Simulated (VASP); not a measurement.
A run of VASP 6.6.1:

File INCAR:

```
  ALGO = Normal
  EDIFF = 1E-6
  ENCUT = 400
  GGA = PE
  GGA_COMPAT = False
  ISIF = 2
  ISMEAR = 0
  LASPH = True
  LCHARG = False
  LREAL = Auto
  LWAVE = False
  NBANDS = 74
  NELM = 120
  NELMDL = -8
  PREC = Accurate
  SIGMA = 0.15
```

Contents of KPOINTS:

```
k-points
0
Gamma
  3 3 1
```

Contents of POSCAR:

```
Al28Cl3
1.0
    8.5913470000      0.0000000000      0.0000000000
    0.0000000000      8.5913470000      0.0000000000
    0.0000000000      0.0000000000     16.0500000000
Al Cl
28 3
Direct
    0.0000000000      0.0000000000      0.0623053000
    0.3333333000      0.0000000000      0.0623053000
    0.6666667000      0.0000000000      0.0623053000
    0.0000000000      0.3333333000      0.0623053000
    0.3333333000      0.3333333000      0.0623053000
    0.6666667000      0.3333333000      0.0623053000
    0.0000000000      0.6666667000      0.0623053000
    0.3333333000      0.6666667000      0.0623053000
    0.6666667000      0.6666667000      0.0623053000
    0.1707695940      0.1668886318      0.1975001622
    0.5023861268      0.1687872584      0.1976337383
    0.8365428209      0.1651911361      0.1945035939
    0.1660597420      0.5010289424      0.1943489151
    0.4985597184      0.5026529489      0.1943883555
    0.8315895205      0.4994036485      0.1927815199
    0.1652464407      0.8333377241      0.1932004925
    0.4992923655      0.8340548047      0.1948155718
    0.8349287112      0.8311653023      0.1925693517
    0.0035833204     -0.0005630373      0.3251082524
    0.3449007621      0.0084332606      0.3256537943
    0.6736771306     -0.0117701846      0.3237759449
   -0.0058299922      0.3345000370      0.3223084088
    0.3250003221      0.3436274376      0.3397266660
    0.6635269566      0.3284563243      0.3397375502
    0.0001443757      0.6674011649      0.3254164121
    0.3330409338      0.6696789193      0.3244710868
    0.6668026737      0.6577827621      0.3255276700
    0.4531260427      0.1261080745      0.4714802063
    0.4390951448     -0.0591195904      0.5595033691
    0.6760930915      0.2576201488      0.4956513594
    0.2803769051      0.3132823336      0.5024082045
```

Potentials or basis: VASP PAW PBE potentials, release 64 (Al, Cl).

Run with:

```bash
$ cat potpaw_PBE.64/Al/POTCAR potpaw_PBE.64/Cl/POTCAR > POTCAR
$ mpirun -np 1 vasp_std > vasp.out
```

Hardware: 1 thread of Oxide Virtual Turin-like Processor (shared host).

How long does it take, and how much memory?

It took 16 min on 1 thread of Oxide Virtual Turin-like Processor, with other jobs on the host, peak memory 0.7 GiB. Counts: scf iterations 27, k points 5.
